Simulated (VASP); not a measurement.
SiSn2Ge3: single point with PBE

The system is SiSn2Ge3.

```
Si Sn Ge
1.0
     6.55377    0.00000    0.00000
    -3.27689    5.67573    0.00000
     0.00000    0.00000    3.47335
Si Sn Ge
1 2 3
Direct
  0.00000 0.00000 0.00000
  0.66667 0.33333 0.00000
  0.33333 0.66667 0.00000
  0.00000 0.50000 0.50000
  0.50000 0.00000 0.50000
  0.50000 0.50000 0.50000
```

The cell was generated, and may not be a known phase.

```
Program                : VASP 6.6.1
Task                   : single point
Functional             : PBE
Potentials or basis    : VASP PAW PBE potentials, release 64 (Si, Sn_d, Ge_d)
Cutoff                 : 520 eV
k mesh                 : 3 × 3 × 6
Occupations            : gaussian, width 0.1 eV
Spin                   : no spin polarisation
Dipole correction      : no
Further INCAR settings : ALGO = Normal; EDIFF = 1e-07; NBANDS = 46
```

| Property | Result |
| --- | --- |
| Pressure | 19.8 GPa |
| Band gap on the k mesh | zero (bands 37 and 38 overlap by 3.53 eV) |

Stress tensor (GPa, compression positive):
```
14.57  0.00  0.00
 0.00 14.57  0.00
 0.00  0.00 30.23
```

Levels at points of the mesh, in eV from the Fermi level:
```csv
k point,band 33,band 34,band 35,band 36,band 37,band 38,band 39,band 40,band 41,band 42
"(0.00, 0.00, 0.00)",-1.61,0.13,0.13,0.44,2.30,2.54,2.54,2.81,3.48,3.59
"(0.00, 0.00, 0.50)",-4.73,-4.73,-1.77,-1.77,-1.63,-1.23,-1.23,3.20,3.20,3.28
```

Wall time 45 s on 1 thread of Intel(R) Xeon(R) 6975P-C (Granite Rapids) (shared host), peak memory 0.27 GiB.

Caveat: the k points lie up to 0.37 Å⁻¹ apart, too coarse for converged energies and pressures of a metal; spin-orbit coupling is left out, which moves the levels of the heavy elements.
